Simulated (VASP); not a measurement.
# ZnO (P1) in VASP: single point with PBE

Aim: the single point of ZnO with PBE.

Everything below comes from runs of VASP 6.6.1. Logs are shortened: lines on timing, memory, paths and dates and some standing lists are left out, and cuts for length are marked.

## (1) The cell of the first run

The typed cell holds 24 atoms: a = 5.321 Å, b = 5.321 Å, c = 7.981 Å, α = 90.00°, β = 90.00°, γ = 90.00°.

## (2) Single point, PBE

INCAR reads:

```
SYSTEM = ZnO
PREC     = Accurate       ! precision mode
ENCUT    = 520            ! plane-wave cutoff, eV
EDIFF    = 1E-6           ! SCF threshold, eV
ISMEAR   = -1             ! smearing method
SIGMA    = 0.02           ! smearing width, eV
LREAL    = Auto         
LASPH    = .True.         ! aspherical terms in the spheres
NELM     = 100            ! most SCF steps
ALGO     = Normal         ! electronic algorithm
ISIF     = 2              ! what is computed and relaxed
LWAVE    = .False.        ! write WAVECAR
LCHARG   = .False.        ! write CHGCAR
GGA      = PE             ! functional
NBANDS   = 126            ! bands
```

KPOINTS reads:

```
regular mesh
0
Gamma
  4 4 2
  0 0 0
```

POSCAR reads:

```
ZnO
1.0
    5.3209570000      0.0000000000      0.0000000000
    0.0000000000      5.3209570000      0.0000000000
    0.0000000000      0.0000000000      7.9814350000
Zn O
12 12
Direct
   -0.0028446011     -0.0063885124     -0.0027555195
    0.0017861449      0.0034213770      0.3353011081
   -0.0029579266     -0.0013984327      0.6690042580
   -0.0069739334      0.4993902413     -0.0017273836
    0.0017694185      0.5008069037      0.3326345450
    0.0023725055      0.5036327112      0.6695923728
    0.4969596635      0.0022044907      0.0025213511
    0.5015391028      0.0025010539      0.3294512829
    0.5000121219      0.0058752589      0.6686242512
    0.4994729332      0.4955399940      0.0011303732
    0.5053109807      0.4937728307      0.3316002699
    0.5017659417      0.4972712615      0.6664097371
    0.2322157462      0.2514568338      0.1668907909
    0.2634187797      0.2489007147      0.4979323894
    0.2596500968      0.2575245393      0.8295450630
    0.2540715890      0.7584006035      0.1636861041
    0.2487840063      0.7598172660      0.5014199827
    0.2447710064      0.7523687938      0.8326758283
    0.7465480364      0.2400618911      0.1535788990
    0.7571970606      0.2418679572      0.4960740769
    0.7574909927      0.2585502946      0.8293113958
    0.7445527186      0.7481874031      0.1695872985
    0.7401832039      0.7336559946      0.5048230049
    0.7514041177      0.7379661215      0.8367990217
```

Potentials or basis: VASP PAW PBE potentials, release 64 (Zn, O).

On the command line:

```sh
$ cat potpaw_PBE.64/Zn/POTCAR potpaw_PBE.64/O/POTCAR > POTCAR
$ mpirun -np 1 vasp_std > vasp.out
```

OUTCAR:

```text
SYSTEM = ZnO
   PREC = Accurate
   ENCUT = 520
   EDIFF = 1E-6
   ISMEAR = -1
   LREAL = Auto
   LASPH = .True.
   NELM = 100
   ISIF = 2
   GGA = PE

 ion  position               nearest neighbor table
   1  0.997  0.994  0.997-  19 2.25  18 2.26  16 2.28  24 2.28  13 2.30  22 2.32  21 2.33  15 2.39
                             3 2.62   4 2.63   7 2.66   7 2.66   4 2.69   2 2.70
   2  0.002  0.003  0.335-  20 2.22  13 2.25  17 2.27  14 2.31  16 2.32  22 2.34  19 2.35  23 2.41
                             5 2.65   8 2.66   8 2.66   3 2.66   5 2.67   1 2.70
   3  0.997  0.999  0.669-  18 2.27  21 2.27  17 2.28  20 2.28  24 2.33  15 2.34  23 2.36  14 2.38
                             1 2.62   6 2.63   9 2.64   2 2.66   9 2.68   6 2.69
   4  0.993  0.499  0.998-  24 2.22  21 2.24  19 2.27  13 2.27  18 2.31  22 2.32  15 2.34  16 2.36
                             6 2.62  10 2.63   1 2.63   5 2.67   1 2.69  10 2.69
   5  0.002  0.501  0.333-  13 2.24  20 2.30  22 2.30  23 2.32  17 2.33  14 2.34  16 2.35  19 2.41
                            11 2.64   2 2.65   4 2.67   2 2.67  11 2.68   6 2.69
   6  0.002  0.504  0.670-  21 2.24  18 2.26  24 2.26  23 2.27  15 2.28  17 2.32  20 2.36  14 2.38
                             4 2.62   3 2.63  12 2.66  12 2.66   3 2.69   5 2.69
   7  0.497  0.002  0.003-  19 2.20  16 2.24  22 2.31  15 2.31  18 2.32  13 2.34  24 2.36  21 2.39
                             8 2.61  10 2.63   1 2.66   1 2.66   9 2.67  10 2.70
   8  0.502  0.003  0.329-  22 2.27  14 2.27  16 2.27  20 2.29  19 2.30  17 2.32  13 2.34  23 2.37
                             7 2.61  11 2.61   2 2.66   2 2.66  11 2.71   9 2.71
   9  0.500  0.006  0.669-  15 2.25  14 2.26  17 2.30  21 2.31  20 2.31  18 2.32  23 2.33  24 2.37
[... 27 lines left out ...]
  23  0.740  0.734  0.505-  12 2.20  11 2.26   6 2.27   5 2.32   9 2.33   3 2.36   8 2.37   2 2.41

  24  0.751  0.738  0.837-   4 2.22   6 2.26  10 2.28   1 2.28  12 2.29   3 2.33   7 2.36   9 2.37

  LATTYP: Found a simple tetragonal cell.
 ALAT       =     5.3209570000
 C/A-ratio  =     1.4999999060

  Lattice vectors:

 A1 = (   5.3209570000,   0.0000000000,   0.0000000000)
 A2 = (   0.0000000000,   5.3209570000,   0.0000000000)
 A3 = (   0.0000000000,   0.0000000000,   7.9814350000)

Analysis of symmetry for initial positions (statically):
=====================================================================
 Subroutine PRICEL returns:
 Original cell was already a primitive cell.

 Routine SETGRP: Setting up the symmetry group for a
 simple tetragonal supercell.

 Subroutine GETGRP returns: Found  1 space group operations
 (whereof  1 operations were pure point group operations)
 out of a pool of 16 trial point group operations.

The static configuration has the point symmetry C_1 .

Analysis of symmetry for dynamics (positions and initial velocities):
=====================================================================
 Subroutine PRICEL returns:
 Original cell was already a primitive cell.

 Routine SETGRP: Setting up the symmetry group for a
 simple tetragonal supercell.

 Subroutine GETGRP returns: Found  1 space group operations
 (whereof  1 operations were pure point group operations)
 out of a pool of 16 trial point group operations.

The dynamic configuration has the point symmetry C_1 .

 Subroutine INISYM returns: Found  1 space group operations
 (whereof  1 operations are pure point group operations),
 and found     1 'primitive' translations

----------------------------------------------------------------------------------------

                                     Primitive cell

  volume of cell :     225.9750

  direct lattice vectors                    reciprocal lattice vectors
     5.320957000  0.000000000  0.000000000     0.187936118  0.000000000  0.000000000
     0.000000000  5.320957000  0.000000000     0.000000000  0.187936118  0.000000000
     0.000000000  0.000000000  7.981435000     0.000000000  0.000000000  0.125290753

  length of vectors
     5.320957000  5.320957000  7.981435000     0.187936118  0.187936118  0.125290753

  position of ions in fractional coordinates (direct lattice)
     0.997155399  0.993611488  0.997244481
     0.001786145  0.003421377  0.335301108
     0.997042073  0.998601567  0.669004258
     0.993026067  0.499390241  0.998272616
     0.001769418  0.500806904  0.332634545
     0.002372505  0.503632711  0.669592373
[... 16 lines left out ...]
     0.740183204  0.733655995  0.504823005
     0.751404118  0.737966122  0.836799022

  ion indices of the primitive-cell ions
   primitive index   ion index
                 1           1
                 2           2
                 3           3
                 4           4
                 5           5
                 6           6
[... 16 lines left out ...]
                23          23
                24          24

----------------------------------------------------------------------------------------

 KPOINTS: regular mesh

Automatic generation of k-mesh.
 Grid dimensions read from file:
 generate k-points for:    4    4    2

 Generating k-lattice:

  Cartesian coordinates                     Fractional coordinates (reciprocal lattice)
     0.046984029  0.000000000  0.000000000     0.250000000  0.000000000  0.000000000
     0.000000000  0.046984029  0.000000000     0.000000000  0.250000000  0.000000000
     0.000000000  0.000000000  0.062645376     0.000000000  0.000000000  0.500000000

  Length of vectors
     0.046984029  0.046984029  0.062645376

  Shift w.r.t. Gamma in fractional coordinates (k-lattice)
     0.000000000  0.000000000  0.000000000

 Subroutine IBZKPT returns following result:
 ===========================================

 Found     20 irreducible k-points:

 Following reciprocal coordinates:
            Coordinates               Weight
  0.000000  0.000000  0.000000      1.000000
  0.250000  0.000000  0.000000      2.000000
  0.000000  0.250000  0.000000      2.000000
  0.500000  0.000000  0.000000      1.000000
  0.000000  0.500000  0.000000      1.000000
  0.250000  0.250000  0.000000      2.000000
[... 12 lines left out ...]
 -0.250000  0.500000  0.500000      2.000000
  0.500000  0.500000  0.500000      1.000000
   k-points           NKPTS =     20   k-points in BZ     NKDIM =     20   number of bands    NBANDS=    126
   number of dos      NEDOS =    301   number of ions     NIONS =     24
   total plane-waves  NPLWV =  96000
   dimension x,y,z NGX =    40 NGY =   40 NGZ =   60
   dimension x,y,z NGXF=    80 NGYF=   80 NGZF=  120
   ions per type =              12  12
   NGX,Y,Z   is equivalent  to a cutoff of  12.50, 12.50, 12.50 a.u.
   NGXF,Y,Z  is equivalent  to a cutoff of  24.99, 24.99, 24.99 a.u.
 SYSTEM =  ZnO
   PREC   = accura    normal or accurate (medium, high low for compatibility)
   ISTART =      0    job   : 0-new  1-cont  2-samecut
   ICHARG =      2    charge: 1-file 2-atom 10-const
   ISPIN  =      1    spin polarized calculation?
   LNONCOLLINEAR =      F non collinear calculations
   LSORBIT =      F    spin-orbit coupling
   LASPH  =      T    aspherical Exc in radial PAW
   ENCUT  =  520.0 eV  38.22 Ry    6.18 a.u.   9.89  9.89 14.84*2*pi/ulx,y,z
   NELM   =    100;   NELMIN=  2; NELMDL= -5     # of ELM steps
   EDIFF  = 0.1E-05   stopping-criterion for ELM
   LREAL  =      T    real-space projection
   EDIFFG = 0.1E-04   stopping-criterion for IOM
   NSW    =      0    number of steps for IOM
   IBRION =     -1    ionic relax: 0-MD 1-quasi-New 2-CG
   NFREE  =      0    steps in history (QN), initial steepest desc. (CG)
   ISIF   =      2    stress and relaxation
   ISYM   =      2    0-nonsym 1-usesym 2-fastsym
   POTIM  = 0.5000    time-step for ionic-motion
   TEBEG  =    0.0;   TEEND  =   0.0 temperature during run
   PSTRESS=    0.0 pullay stress
   NELECT =     216.0000    total number of electrons
   NUPDOWN=      -1.0000    fix difference up-down
   EMIN   =  10.00;   EMAX   =-10.00  energy-range for DOS
   EFERMI =   0.00;   METHOD = LEGACY
   ISMEAR =    -1;   SIGMA  =   0.02  broadening in eV -4-tet -1-fermi 0-gaus
   EFERMI_NEDOS =   21; number of points for ismear=-14 and -15
   IALGO  =     38    algorithm
   IMIX   =      4    mixing-type and parameters
     AMIX     =   0.40;   BMIX     =  1.00
     AMIX_MAG =   1.60;   BMIX_MAG =  1.00
  volume/ion in A,a.u.               =       9.42        63.54
  Fermi-wavevector in a.u.,A,eV,Ry     =   1.612647  3.047461 35.383714  2.600630
  Thomas-Fermi vector in A             =   2.707843
   LORBIT       =      0    0 simple, 1 ext, 2 COOP (PROOUT), +10 PAW based schemes
   GGA     = PE    functional components
   LHFCALC =     F    Hartree Fock is set to
   AEXX    =    0.0000 exact exchange contribution
   IVDW    =     0    specifies the selected vdW correction
   LEPSILON=     F    determine dielectric tensor
   LRPA    =     F    only Hartree local field effects (RPA)
 non-spin polarized calculation
  energy-cutoff  :      520.00
  volume of cell :      225.98
 maximum number of plane-waves:      6120
   NGX = 19   NGY = 19   NGZ = 29

 number of electron     216.0000062 magnetization

 Free energy of the ion-electron system (eV)
  ---------------------------------------------------
  ext. energy  EPLUGINS =         0.00000000
  ---------------------------------------------------
  free energy    TOTEN  =       -89.73010409 eV

  energy without entropy =      -89.72562791  energy(sigma->0) =      -89.72786600

 E-fermi :   3.4628     XC(G=0): -12.6759

 val. band max:        3.4307841898   @ k =   0.0000   0.0000   0.0000
 cond. band min:       4.2932374104   @ k =   0.2500   0.0000   0.0000
 fundamental gap:      0.8624532207
 Fermi energy:         3.4628355430

 k-point     1 :       0.0000    0.0000    0.0000
  band No.  band energies     occupation
      1     -15.3186      2.00000
      2     -14.4151      2.00000
      3     -14.3492      2.00000
      4     -13.9947      2.00000
      5     -13.9842      2.00000
      6     -13.4913      2.00000
[... 2449 lines left out ...]
    119       8.4881      0.00000
    120       8.6138      0.00000
 [bands above 120 left out]

------------------------ aborting loop because EDIFF is reached ----------------------------------------

  FORCE on cell =-STRESS in cart. coord.  units (eV):
  Direction    XX          YY          ZZ          XY          YZ          ZX
  --------------------------------------------------------------------------------------
  -------------------------------------------------------------------------------------
  Total        9.2963367      9.2882743      9.3746460      0.0473198     -0.0420517      0.0344270
  in kB       65.9116138     65.8544509     66.4668319      0.3355006     -0.2981494      0.2440897
  external PRESSURE =      66.0776322 kB  Pullay stress =       0.0000000 kB

 VOLUME and BASIS-vectors are now :
 -----------------------------------------------------------------------------
  energy-cutoff  :      520.00
  volume of cell :      225.98
      direct lattice vectors                 reciprocal lattice vectors
     5.320957000  0.000000000  0.000000000     0.187936118  0.000000000  0.000000000
     0.000000000  5.320957000  0.000000000     0.000000000  0.187936118  0.000000000
     0.000000000  0.000000000  7.981435000     0.000000000  0.000000000  0.125290753

 POSITION                                       TOTAL-FORCE (eV/Angst)
 -----------------------------------------------------------------------------------
      5.30582      5.28696      7.95944         0.036898      0.029789      0.149799
      0.00950      0.01820      2.67618         0.097812     -0.113580      0.035100
      5.30522      5.31352      5.33961         0.096570      0.029097     -0.165433
      5.28385      2.65723      7.96765         0.194363     -0.101834      0.103926
      0.00941      2.66477      2.65490         0.162337      0.182148      0.157105
      0.01262      2.67981      5.34431         0.037550     -0.012931     -0.215908
[... 16 lines left out ...]
      3.93848      3.90375      4.02921         0.050333     -0.103638      0.125160
      3.99819      3.92669      6.67886        -0.253056      0.648281      0.287165
 -----------------------------------------------------------------------------------
    total drift:                               -0.002638     -0.007117     -0.001483

  FREE ENERGIE OF THE ION-ELECTRON SYSTEM (eV)
  ---------------------------------------------------
  free  energy   TOTEN  =       -89.7301040950 eV

  energy  without entropy=      -89.7256279078  energy(sigma->0) =      -89.72786600
```

Run time: 16 min. Hardware: 1 thread of Intel Xeon Platinum 8375C at 2.90GHz (Ice Lake), shared host; peak memory 0.52 GiB.

Results:

```yaml
Free_energy: -89.7301 eV
Pressure: 6.6 GPa
Largest_force: 0.889 eV/Å
Band_gap_on_the_k_mesh: zero (filled and empty bands touch)
```

Forces on the atoms (eV/Å):
```
Zn   0.037  0.030  0.150
Zn   0.098 -0.114  0.035
Zn   0.097  0.029 -0.165
Zn   0.194 -0.102  0.104
Zn   0.162  0.182  0.157
Zn   0.038 -0.013 -0.216
Zn  -0.073 -0.238 -0.163
Zn  -0.054 -0.311  0.303
Zn  -0.144 -0.241 -0.162
Zn  -0.211  0.229 -0.106
Zn  -0.116  0.272  0.189
Zn  -0.029  0.256 -0.081
O   -0.018  0.421  0.050
O    0.157  0.478 -0.081
O    0.239 -0.119  0.182
O   -0.053 -0.101  0.019
O   -0.567 -0.067 -0.188
O    0.020  0.335  0.016
O   -0.700  0.076  0.053
O    0.506 -0.528 -0.505
O    0.267 -0.663 -0.452
O    0.354 -0.357  0.447
O    0.050 -0.104  0.125
O   -0.253  0.648  0.287
```

Levels at points of the mesh, in eV from the Fermi level:
```
           k point  band 104  band 105  band 106  band 107  band 108  band 109  band 110  band 111  band 112  band 113
(0.00, 0.00, 0.00)     -0.19     -0.16     -0.07     -0.05     -0.04     -0.03      2.74      3.38      3.44      3.87
(0.50, 0.00, 0.00)     -0.29     -0.26     -0.20     -0.16     -0.11      2.38      2.41      4.38      4.46      4.51
(0.00, 0.50, 0.00)     -0.27     -0.26     -0.20     -0.18     -0.09      2.39      2.43      4.37      4.44      4.52
(0.50, 0.50, 0.00)     -1.31     -0.46     -0.41     -0.38     -0.32      4.22      4.25      4.25      4.28      4.70
(0.00, 0.00, 0.50)     -0.12     -0.12     -0.07     -0.05     -0.03      1.35      1.38      2.73      2.74      3.05
(0.50, 0.00, 0.50)     -0.54     -0.52     -0.48     -0.18     -0.11      3.38      3.48      3.57      3.62      3.66
(0.00, 0.50, 0.50)     -0.56     -0.51     -0.47     -0.17     -0.10      3.45      3.49      3.55      3.62      3.68
(0.50, 0.50, 0.50)     -1.19     -0.97     -0.93     -0.90     -0.85      4.43      4.47      4.51      4.52      4.57
```

Caveat: the k points lie up to 0.39 Å⁻¹ apart.
